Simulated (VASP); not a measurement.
# Al2Cu (I4/mcm) in VASP: notebook

The runs below take Al2Cu through single point, with PBE.

Everything below comes from runs of VASP 6.6.1. Logs are shortened: lines on timing, memory, paths and dates and some standing lists are left out, and cuts for length are marked.

## Step 1: The cell of the first run

The structure is tetragonal, space group I4/mcm (No. 140). The conventional cell has a = 6.234 Å, b = 6.234 Å, c = 4.834 Å, α = 90.00°, β = 90.00°, γ = 90.00°. Within 3.5 Å of Al (site symmetry m2m) lie 4 Cu at 2.64 Å and 11 Al at 2.80 to 3.32 Å. Within 3.2 Å of Cu (site symmetry 422) lie 2 Cu at 2.42 Å and 8 Al at 2.64 Å.

## Step 2: Single point, PBE

INCAR

```
SYSTEM = Al2Cu
ALGO = Fast
EDIFF = 1E-7
ENCUT = 520
GGA = PE
ISIF = 2
ISMEAR = 0
LASPH = .TRUE.
LCHARG = .FALSE.
LREAL = .FALSE.
LWAVE = .FALSE.
NBANDS = 26
NELM = 100
PREC = Accurate
SIGMA = 0.15
```

KPOINTS

```
k-points
0
G
  10 10 10
  0 0 0
```

POSCAR

```
Al2Cu
1.0
   -3.1169500000      3.1169500000      2.4168500000
    3.1169500000     -3.1169500000      2.4168500000
    3.1169500000      3.1169500000     -2.4168500000
Al Cu
4 2
Direct
    0.1587211657      0.6587211657      0.8174423314
    0.6587211657      0.8412788343      0.5000000000
    0.8412788343      0.3412788343      0.1825576686
    0.3412788343      0.1587211657      0.5000000000
    0.7500000000      0.7500000000      0.0000000000
    0.2500000000      0.2500000000      0.0000000000
```

Potentials or basis: VASP PAW PBE potentials, release 64 (Al, Cu).

Launch:

```
$ cat potpaw_PBE.64/Al/POTCAR potpaw_PBE.64/Cu/POTCAR > POTCAR
$ mpirun -np 1 vasp_std > vasp.out
```

OUTCAR:

```text
SYSTEM = Al2Cu
   EDIFF = 1E-7
   ENCUT = 520
   GGA = PE
   ISIF = 2
   ISMEAR = 0
   LASPH = .TRUE.
   LREAL = .FALSE.
   NELM = 100
   PREC = Accurate

 ion  position               nearest neighbor table
   1  0.159  0.659  0.817-   5 2.64   6 2.64   5 2.64   6 2.64   3 2.80   3 2.90   3 2.90   4 3.12
                             2 3.12   2 3.12   4 3.12   4 3.32   2 3.32   2 3.32   4 3.32
   2  0.659  0.841  0.500-   6 2.64   6 2.64   5 2.64   5 2.64   4 2.80   4 2.90   4 2.90   3 3.12
                             1 3.12   1 3.12   3 3.12   1 3.32   3 3.32   1 3.32   3 3.32
   3  0.841  0.341  0.183-   5 2.64   6 2.64   5 2.64   6 2.64   1 2.80   1 2.90   1 2.90   2 3.12
                             4 3.12   4 3.12   2 3.12   2 3.32   4 3.32   4 3.32   2 3.32
   4  0.341  0.159  0.500-   5 2.64   5 2.64   6 2.64   6 2.64   2 2.80   2 2.90   2 2.90   1 3.12
                             1 3.12   3 3.12   3 3.12   1 3.32   3 3.32   3 3.32   1 3.32
   5  0.750  0.750  0.000-   6 2.42   6 2.42   4 2.64   4 2.64   3 2.64   3 2.64   2 2.64   1 2.64
                             1 2.64   2 2.64
   6  0.250  0.250  0.000-   5 2.42   5 2.42   2 2.64   2 2.64   4 2.64   3 2.64   4 2.64   1 2.64
                             1 2.64   3 2.64

  LATTYP: Found a body centered tetragonal cell.
 ALAT       =     6.2339000000
 C/A-ratio  =     0.7753894031

  Lattice vectors:

 A1 = (  -3.1169500000,   3.1169500000,   2.4168500000)
 A2 = (   3.1169500000,  -3.1169500000,   2.4168500000)
 A3 = (   3.1169500000,   3.1169500000,  -2.4168500000)

Analysis of symmetry for initial positions (statically):
=====================================================================
 Subroutine PRICEL returns:
 Original cell was already a primitive cell.

 Routine SETGRP: Setting up the symmetry group for a
 body centered tetragonal supercell.

 Subroutine GETGRP returns: Found 16 space group operations
 (whereof  8 operations were pure point group operations)
 out of a pool of 16 trial point group operations.

The static configuration has the point symmetry C_4h.
 The point group associated with its full space group is D_4h.

Analysis of symmetry for dynamics (positions and initial velocities):
=====================================================================
 Subroutine PRICEL returns:
 Original cell was already a primitive cell.

 Routine SETGRP: Setting up the symmetry group for a
 body centered tetragonal supercell.

 Subroutine GETGRP returns: Found 16 space group operations
 (whereof  8 operations were pure point group operations)
 out of a pool of 16 trial point group operations.

The dynamic configuration has the point symmetry C_4h.
 The point group associated with its full space group is D_4h.

[... 114 lines left out ...]
   POTIM  = 0.5000    time-step for ionic-motion
   TEBEG  =    0.0;   TEEND  =   0.0 temperature during run
   PSTRESS=    0.0 pullay stress
   NELECT =      34.0000    total number of electrons
   NUPDOWN=      -1.0000    fix difference up-down
   EMIN   =  10.00;   EMAX   =-10.00  energy-range for DOS
   EFERMI =   0.00;   METHOD = LEGACY
   ISMEAR =     0;   SIGMA  =   0.15  broadening in eV -4-tet -1-fermi 0-gaus
   EFERMI_NEDOS =   21; number of points for ismear=-14 and -15
   IALGO  =     68    algorithm
   IMIX   =      4    mixing-type and parameters
     AMIX     =   0.40;   BMIX     =  1.00
     AMIX_MAG =   1.60;   BMIX_MAG =  1.00
  volume/ion in A,a.u.               =      15.65       105.64
  Fermi-wavevector in a.u.,A,eV,Ry     =   1.166751  2.204839 18.521704  1.361307
  Thomas-Fermi vector in A             =   2.303260
   LORBIT       =      0    0 simple, 1 ext, 2 COOP (PROOUT), +10 PAW based schemes
   GGA     = PE    functional components
   LHFCALC =     F    Hartree Fock is set to
   AEXX    =    0.0000 exact exchange contribution
   IVDW    =     0    specifies the selected vdW correction
   LEPSILON=     F    determine dielectric tensor
   LRPA    =     F    only Hartree local field effects (RPA)
 non-spin polarized calculation
 RMM-DIIS sequential band-by-band and
 Gauss-broadening in eV      SIGMA  =   0.15
  energy-cutoff  :      520.00
  volume of cell :       93.92
 maximum number of plane-waves:      2550
 NGX is ok and might be reduce to    40

 number of electron      34.0000004 magnetization

 Free energy of the ion-electron system (eV)
  ---------------------------------------------------
  ext. energy  EPLUGINS =         0.00000000
  ---------------------------------------------------
  free energy    TOTEN  =       -23.30089932 eV

  energy without entropy =      -23.27909234  energy(sigma->0) =      -23.28999583

 E-fermi :   7.4936     XC(G=0): -10.6515

 val. band max:        7.4895476082   @ k =   0.5000   0.2000   0.1000
 cond. band min:       7.5325072057   @ k =  -0.4000   0.4000   0.2000
 fundamental gap:      0.0429595975
 Fermi energy:         7.4935816080

 k-point     1 :       0.0000    0.0000    0.0000
  band No.  band energies     occupation
      1      -2.9599      2.00000
      2       2.2968      2.00000
      3       2.5145      2.00000
      4       2.5958      2.00000
      5       2.5958      2.00000
      6       3.4316      2.00000
[... 685 lines left out ...]
     25      13.8499      0.00000
     26      14.0875      0.00000

 [... further k-points ...]

------------------------ aborting loop because EDIFF is reached ----------------------------------------

  FORCE on cell =-STRESS in cart. coord.  units (eV):
  Direction    XX          YY          ZZ          XY          YZ          ZX
  --------------------------------------------------------------------------------------
  -------------------------------------------------------------------------------------
  Total       -3.3272035     -3.3272035     -0.4897315      0.0000000     -0.0000000      0.0000000
  in kB      -56.7571503    -56.7571503     -8.3540925      0.0000000     -0.0000000      0.0000000
  external PRESSURE =     -40.6227977 kB  Pullay stress =       0.0000000 kB

 VOLUME and BASIS-vectors are now :
 -----------------------------------------------------------------------------
  energy-cutoff  :      520.00
  volume of cell :       93.92
      direct lattice vectors                 reciprocal lattice vectors
    -3.116950000  3.116950000  2.416850000     0.000000000  0.160413224  0.206880857
     3.116950000 -3.116950000  2.416850000     0.160413224  0.000000000  0.206880857
     3.116950000  3.116950000 -2.416850000     0.160413224  0.160413224  0.000000000

 POSITION                                       TOTAL-FORCE (eV/Angst)
 -----------------------------------------------------------------------------------
      4.10640      0.98945      0.00000        -0.050818     -0.050818      0.000000
      2.12750      0.98945      2.41685         0.050818     -0.050818      0.000000
     -0.98945      2.12750      2.41685         0.050818      0.050818     -0.000000
      0.98945      2.12750      0.00000        -0.050818      0.050818     -0.000000
      0.00000      0.00000      3.62528         0.000000     -0.000000      0.000000
      0.00000      0.00000      1.20843         0.000000     -0.000000      0.000000
 -----------------------------------------------------------------------------------
    total drift:                               -0.000000     -0.000000      0.000000

  FREE ENERGIE OF THE ION-ELECTRON SYSTEM (eV)
  ---------------------------------------------------
  free  energy   TOTEN  =       -23.3008993229 eV

  energy  without entropy=      -23.2790923376  energy(sigma->0) =      -23.28999583
```

stdout:

```text
POSCAR found type information on POSCAR AlCu
 POSCAR found :  2 types and       6 ions
 scaLAPACK will be used
 LDA part: xc-table for (Slater+PW92), standard interpolation
 POSCAR, INCAR and KPOINTS ok, starting setup
 FFT: planning ... GRIDC
 FFT: planning ... GRID_SOFT
 FFT: planning ... GRID
 WAVECAR not read
 entering main loop
```

It took 9.5 min on 1 thread of Intel Xeon 6975P-C (Granite Rapids), shared host; peak memory 0.38 GiB.

What came out:

```
Free energy            : -23.3009 eV
Pressure               : -4.1 GPa
Largest force          : 0.072 eV/Å
Band gap on the k mesh : zero (bands 17 and 18 overlap by 4.54 eV)
```

Forces in eV/Å, atoms in the order of the input:
```
Al  -0.051 -0.051  0.000
Al   0.051 -0.051  0.000
Al   0.051  0.051  0.000
Al  -0.051  0.051  0.000
Cu   0.000  0.000  0.000
Cu   0.000  0.000  0.000
```

Stress tensor (GPa, compression positive):
```
-5.68  0.00  0.00
 0.00 -5.68  0.00
 0.00  0.00 -0.84
```

Caveat: the cell stands under tension.

## Step 3: Single point, PBE

INCAR

```
SYSTEM = Al2Cu
PREC     = Accurate       ! precision mode
ENCUT    = 520            ! plane-wave cutoff, eV
EDIFF    = 1E-7           ! SCF threshold, eV
ISMEAR   = 0              ! smearing method
SIGMA    = 0.15           ! smearing width, eV
LREAL    = .FALSE.        ! projectors in reciprocal space
LASPH    = .TRUE.         ! aspherical terms in the spheres
NELM     = 60             ! most SCF steps
ALGO     = Fast           ! electronic algorithm
ISIF     = 2              ! what is computed and relaxed
LWAVE    = .FALSE.        ! write WAVECAR
LCHARG   = .FALSE.        ! write CHGCAR
GGA      = PE             ! functional
NBANDS   = 26             ! bands
```

KPOINTS

```
regular mesh
0
G
  10 10 10
  0 0 0
```

Edit POSCAR of step 2 so:

```diff
@@ -2,5 +2,5 @@
 1.0
-   -3.1169500000      3.1169500000      2.4168500000
-    3.1169500000     -3.1169500000      2.4168500000
-    3.1169500000      3.1169500000     -2.4168500000
+   -3.0867000000      3.0867000000      2.4657000000
+    3.0867000000     -3.0867000000      2.4657000000
+    3.0867000000      3.0867000000     -2.4657000000
 Al Cu
```

Potentials or basis: VASP PAW PBE potentials, release 64 (Al, Cu).

Launch:

```
$ cat potpaw_PBE.64/Al/POTCAR potpaw_PBE.64/Cu/POTCAR > POTCAR
$ mpirun -np 1 vasp_std > vasp.out
```

It took 9.3 min on 1 thread of Intel Xeon 6975P-C (Granite Rapids), shared host; peak memory 0.38 GiB.

The run converged. Its results:

- Free energy: -23.3339 eV
- Pressure: -4.2 GPa
- Largest force: 0.005 eV/Å
- Band gap on the k mesh: zero (bands 17 and 18 overlap by 4.27 eV)

Forces on the atoms (eV/Å):
```
Al  -0.004 -0.004  0.000
Al   0.004 -0.004  0.000
Al   0.004  0.004  0.000
Al  -0.004  0.004  0.000
Cu   0.000  0.000  0.000
Cu   0.000  0.000  0.000
```

Stress tensor (GPa, compression positive):
```
-4.61  0.00  0.00
 0.00 -4.61  0.00
 0.00  0.00 -3.48
```

Levels at points of the mesh, in eV from the Fermi level:
```tsv
k point	band 13	band 14	band 15	band 16	band 17	band 18	band 19	band 20	band 21	band 22
(0.00, 0.00, 0.00)	-2.82	-1.92	-1.19	-1.07	-1.07	-0.80	-0.49	0.14	1.31	1.31
(0.50, 0.00, 0.00)	-2.95	-2.95	-2.51	-2.51	0.20	0.20	3.84	3.84	4.16	4.16
(0.50, 0.50, 0.00)	-2.65	-2.60	-1.37	-1.21	-1.05	-0.63	0.67	1.09	4.57	4.75
(0.50, 0.50, 0.50)	-3.20	-3.06	-3.06	-1.74	2.52	2.97	2.97	3.19	3.78	4.49
```

Caveat: the cell stands under tension.

The gap in the log of VASP goes by the Fermi energy; the results here count the filled bands.